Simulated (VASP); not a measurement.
# W (Im-3m) in VASP: single point with LDA

Aim: the single point of W with LDA.

Program: VASP 6.6.1. These are calculated values, not measurements. Logs are shortened: lines on timing, memory, paths and dates and some standing lists are left out, and cuts for length are marked.

## 1. The cell of the first run

The structure is cubic, space group Im-3m (No. 229). The conventional cell has a = 3.136 Å, b = 3.136 Å, c = 3.136 Å, α = 90.00°, β = 90.00°, γ = 90.00°. Within 3.6 Å of W (site symmetry m-3m) lie 14 W at 2.72 to 3.14 Å.

## 2. Single point, LDA

File INCAR:

```
SYSTEM = W
PREC = Accurate
ENCUT = 500
EDIFF = 1E-6
ISMEAR = 0
SIGMA = 0.1
LREAL = .FALSE.
LASPH = .TRUE.
NELM = 120
ALGO = Normal
ISIF = 2
LWAVE = .FALSE.
LCHARG = .FALSE.
NBANDS = 13
GGA_COMPAT = .FALSE.
```

File KPOINTS:

```
regular mesh
0
G
  18 18 18
  0 0 0
```

File POSCAR:

```
W
1.0
   -1.5680682425      1.5680682425      1.5680682425
    1.5680682425     -1.5680682425      1.5680682425
    1.5680682425      1.5680682425     -1.5680682425
W
1
Direct
    0.0000000000      0.0000000000      0.0000000000
```

Potentials or basis: VASP PAW LDA potentials, release 64 (W_sv).

On the command line:

```
$ cat potpaw_LDA.64/W_sv/POTCAR > POTCAR
$ mpirun -np 1 vasp_std > vasp.out
```

OUTCAR:

```text
SYSTEM = W
   PREC = Accurate
   ENCUT = 500
   EDIFF = 1E-6
   ISMEAR = 0
   LREAL = .FALSE.
   LASPH = .TRUE.
   NELM = 120
   ISIF = 2

 ion  position               nearest neighbor table
   1  0.000  0.000  0.000-

  LATTYP: Found a body centered cubic cell.
 ALAT       =     3.1361364850

  Lattice vectors:

 A1 = (  -1.5680682425,   1.5680682425,   1.5680682425)
 A2 = (   1.5680682425,  -1.5680682425,   1.5680682425)
 A3 = (   1.5680682425,   1.5680682425,  -1.5680682425)

Analysis of symmetry for initial positions (statically):
=====================================================================
 Subroutine PRICEL returns:
 Original cell was already a primitive cell.

 Routine SETGRP: Setting up the symmetry group for a
 body centered cubic supercell.

 Subroutine GETGRP returns: Found 48 space group operations
 (whereof 48 operations were pure point group operations)
 out of a pool of 48 trial point group operations.

The static configuration has the point symmetry O_h .

Analysis of symmetry for dynamics (positions and initial velocities):
=====================================================================
 Subroutine PRICEL returns:
 Original cell was already a primitive cell.

 Routine SETGRP: Setting up the symmetry group for a
 body centered cubic supercell.

 Subroutine GETGRP returns: Found 48 space group operations
 (whereof 48 operations were pure point group operations)
 out of a pool of 48 trial point group operations.

The dynamic configuration has the point symmetry O_h .

 Subroutine INISYM returns: Found 48 space group operations
 (whereof 48 operations are pure point group operations),
 and found     1 'primitive' translations

----------------------------------------------------------------------------------------

                                     Primitive cell

  volume of cell :      15.4225

  direct lattice vectors                    reciprocal lattice vectors
    -1.568068243  1.568068243  1.568068243     0.000000000  0.318863673  0.318863673
     1.568068243 -1.568068243  1.568068243     0.318863673  0.000000000  0.318863673
     1.568068243  1.568068243 -1.568068243     0.318863673  0.318863673  0.000000000

  length of vectors
     2.715973866  2.715973866  2.715973866     0.450941332  0.450941332  0.450941332

  position of ions in fractional coordinates (direct lattice)
     0.000000000  0.000000000  0.000000000

  ion indices of the primitive-cell ions
   primitive index   ion index
                 1           1

----------------------------------------------------------------------------------------

 KPOINTS: regular mesh

Automatic generation of k-mesh.
 Grid dimensions read from file:
 generate k-points for:   18   18   18

 Generating k-lattice:

  Cartesian coordinates                     Fractional coordinates (reciprocal lattice)
     0.000000000  0.017714649  0.017714649     0.055555556  0.000000000  0.000000000
     0.017714649  0.000000000  0.017714649     0.000000000  0.055555556  0.000000000
     0.017714649  0.017714649  0.000000000     0.000000000  0.000000000  0.055555556

  Length of vectors
     0.025052296  0.025052296  0.025052296

  Shift w.r.t. Gamma in fractional coordinates (k-lattice)
     0.000000000  0.000000000  0.000000000

 Subroutine IBZKPT returns following result:
 ===========================================

 Found    195 irreducible k-points:

 Following reciprocal coordinates:
            Coordinates               Weight
  0.000000  0.000000  0.000000      1.000000
  0.055556  0.000000  0.000000     12.000000
  0.111111  0.000000  0.000000     12.000000
  0.166667  0.000000  0.000000     12.000000
  0.222222  0.000000  0.000000     12.000000
  0.277778  0.000000  0.000000     12.000000
[... 16 lines left out ...]
  0.333333  0.111111  0.000000     48.000000
  0.388889  0.111111  0.000000     48.000000
 [... further k-points ...]
   k-points           NKPTS =    195   k-points in BZ     NKDIM =    195   number of bands    NBANDS=     13
   number of dos      NEDOS =    301   number of ions     NIONS =      1
   total plane-waves  NPLWV =   8000
   dimension x,y,z NGX =    20 NGY =   20 NGZ =   20
   dimension x,y,z NGXF=    40 NGYF=   40 NGZF=   40
   ions per type =               1
   NGX,Y,Z   is equivalent  to a cutoff of  12.24, 12.24, 12.24 a.u.
   NGXF,Y,Z  is equivalent  to a cutoff of  24.48, 24.48, 24.48 a.u.
 SYSTEM =  W
   PREC   = accura    normal or accurate (medium, high low for compatibility)
   ISTART =      0    job   : 0-new  1-cont  2-samecut
   ICHARG =      2    charge: 1-file 2-atom 10-const
   ISPIN  =      1    spin polarized calculation?
   LNONCOLLINEAR =      F non collinear calculations
   LSORBIT =      F    spin-orbit coupling
   LASPH  =      T    aspherical Exc in radial PAW
   ENCUT  =  500.0 eV  36.75 Ry    6.06 a.u.   4.95  4.95  4.95*2*pi/ulx,y,z
   NELM   =    120;   NELMIN=  2; NELMDL= -5     # of ELM steps
   EDIFF  = 0.1E-05   stopping-criterion for ELM
   LREAL  =      F    real-space projection
   EDIFFG = 0.1E-04   stopping-criterion for IOM
   NSW    =      0    number of steps for IOM
   IBRION =     -1    ionic relax: 0-MD 1-quasi-New 2-CG
   NFREE  =      0    steps in history (QN), initial steepest desc. (CG)
   ISIF   =      2    stress and relaxation
   ISYM   =      2    0-nonsym 1-usesym 2-fastsym
   POTIM  = 0.5000    time-step for ionic-motion
   TEBEG  =    0.0;   TEEND  =   0.0 temperature during run
   PSTRESS=    0.0 pullay stress
   NELECT =      14.0000    total number of electrons
   NUPDOWN=      -1.0000    fix difference up-down
   EMIN   =  10.00;   EMAX   =-10.00  energy-range for DOS
   EFERMI =   0.00;   METHOD = LEGACY
   ISMEAR =     0;   SIGMA  =   0.10  broadening in eV -4-tet -1-fermi 0-gaus
   EFERMI_NEDOS =   21; number of points for ismear=-14 and -15
   IALGO  =     38    algorithm
   IMIX   =      4    mixing-type and parameters
     AMIX     =   0.40;   BMIX     =  1.00
     AMIX_MAG =   1.60;   BMIX_MAG =  1.00
  volume/ion in A,a.u.               =      15.42       104.08
  Fermi-wavevector in a.u.,A,eV,Ry     =   1.585134  2.995468 34.186661  2.512649
  Thomas-Fermi vector in A             =   2.684645
   LORBIT       =      0    0 simple, 1 ext, 2 COOP (PROOUT), +10 PAW based schemes
   GGA     = CA    functional components
   LHFCALC =     F    Hartree Fock is set to
   AEXX    =    0.0000 exact exchange contribution
   IVDW    =     0    specifies the selected vdW correction
   LEPSILON=     F    determine dielectric tensor
   LRPA    =     F    only Hartree local field effects (RPA)
 non-spin polarized calculation
 Gauss-broadening in eV      SIGMA  =   0.10
  energy-cutoff  :      500.00
  volume of cell :       15.42
 maximum number of plane-waves:       405
   NGX =  9   NGY =  9   NGZ =  9

 number of electron      14.0000004 magnetization

 Free energy of the ion-electron system (eV)
  ---------------------------------------------------
  ext. energy  EPLUGINS =         0.00000000
  ---------------------------------------------------
  free energy    TOTEN  =       -14.10070685 eV

  energy without entropy =      -14.09695919  energy(sigma->0) =      -14.09883302

 E-fermi :  11.7100     XC(G=0): -13.9846

 val. band max:       11.6874049252   @ k =   0.3889   0.0556   0.0556
 cond. band min:      11.7107719643   @ k =  -0.2778   0.3333   0.2222
 fundamental gap:      0.0233670391
 Fermi energy:        11.7099644909

 k-point     1 :       0.0000    0.0000    0.0000
  band No.  band energies     occupation
      1     -61.9929      2.00000
      2     -25.7568      2.00000
      3     -25.7568      2.00000
      4     -25.7568      2.00000
      5       2.0296      2.00000
      6      10.4141      2.00000
      7      10.4141      2.00000
      8      10.4141      2.00000
      9      13.9749      0.00000
     10      13.9749      0.00000
     11      26.3593      0.00000
     12      26.3593      0.00000
     13      26.3593      0.00000

 k-point     2 :       0.0556    0.0000    0.0000
  band No.  band energies     occupation
      1     -61.9882      2.00000
      2     -25.8040      2.00000
      3     -25.7714      2.00000
      4     -25.7571      2.00000
      5       2.1855      2.00000
      6      10.3191      2.00000
      7      10.3940      2.00000
      8      10.5643      2.00000
      9      13.8203      0.00000
     10      13.9755      0.00000
     11      26.4943      0.00000
     12      26.6220      0.00000
     13      26.7505      0.00000

 k-point     3 :       0.1111    0.0000    0.0000
  band No.  band energies     occupation
      1     -61.9747      2.00000
      2     -25.9381      2.00000
      3     -25.8131      2.00000
      4     -25.7579      2.00000
      5       2.6346      2.00000
      6      10.0570      2.00000
      7      10.3058      2.00000
      8      11.0101      2.00000
      9      13.4914      0.00000
     10      13.9851      0.00000
     11      26.8368      0.00000
     12      27.3859      0.00000
     13      27.7556      0.00000
[... 305 lines left out ...]
 k-point    23 :       0.3333    0.1111    0.0000
  band No.  band energies     occupation
      1     -61.8494      2.00000
      2     -27.0041      2.00000
      3     -26.2121      2.00000
      4     -25.8279      2.00000
      5       5.7834      2.00000
      6       8.3151      2.00000
      7      10.4912      2.00000
      8      13.6862      0.00000
      9      14.8993      0.00000
     10      17.3134      0.00000
     11      24.1095      0.00000
     12      25.3794      0.00000
     13      30.0512      0.00000

 k-point    24 :       0.3889    0.1111    0.0000
  band No.  band energies     occupation
      1     -61.8365      2.00000
      2     -27.1018      2.00000
      3     -26.2603      2.00000
      4     -25.8297      2.00000
      5       5.7494      2.00000
      6       8.1697      2.00000
      7      11.2697      2.00000
      8      13.7722      0.00000
      9      15.1557      0.00000
     10      18.4059      0.00000
     11      23.0540      0.00000
     12      24.5086      0.00000
     13      29.0111      0.00000

 [... further k-points ...]

------------------------ aborting loop because EDIFF is reached ----------------------------------------

  FORCE on cell =-STRESS in cart. coord.  units (eV):
  Direction    XX          YY          ZZ          XY          YZ          ZX
  --------------------------------------------------------------------------------------
  -------------------------------------------------------------------------------------
  Total        0.1794048      0.1794048      0.1794048     -0.0000000      0.0000000     -0.0000000
  in kB       18.6375935     18.6375935     18.6375935     -0.0000000      0.0000000     -0.0000000
  external PRESSURE =      18.6375935 kB  Pullay stress =       0.0000000 kB

 VOLUME and BASIS-vectors are now :
 -----------------------------------------------------------------------------
  energy-cutoff  :      500.00
  volume of cell :       15.42
      direct lattice vectors                 reciprocal lattice vectors
    -1.568068243  1.568068243  1.568068243     0.000000000  0.318863673  0.318863673
     1.568068243 -1.568068243  1.568068243     0.318863673  0.000000000  0.318863673
     1.568068243  1.568068243 -1.568068243     0.318863673  0.318863673  0.000000000

 POSITION                                       TOTAL-FORCE (eV/Angst)
 -----------------------------------------------------------------------------------
      0.00000      0.00000      0.00000         0.000000      0.000000      0.000000
 -----------------------------------------------------------------------------------
    total drift:                                0.000000      0.000000      0.000000

  FREE ENERGIE OF THE ION-ELECTRON SYSTEM (eV)
  ---------------------------------------------------
  free  energy   TOTEN  =       -14.1007068465 eV

  energy  without entropy=      -14.0969591889  energy(sigma->0) =      -14.09883302
```

It took 17 s on 1 thread of Intel Xeon 8481C, shared host; peak memory 0.15 GiB.

Results:

```yaml
Free_energy: -14.1007 eV
Pressure: 1.9 GPa
Band_gap_on_the_k_mesh: zero (bands 7 and 8 overlap by 6.65 eV)
```

Caveat: spin-orbit coupling is left out, which moves the levels of the heavy elements.

The gap in the log of VASP goes by the Fermi energy; the results here count the filled bands.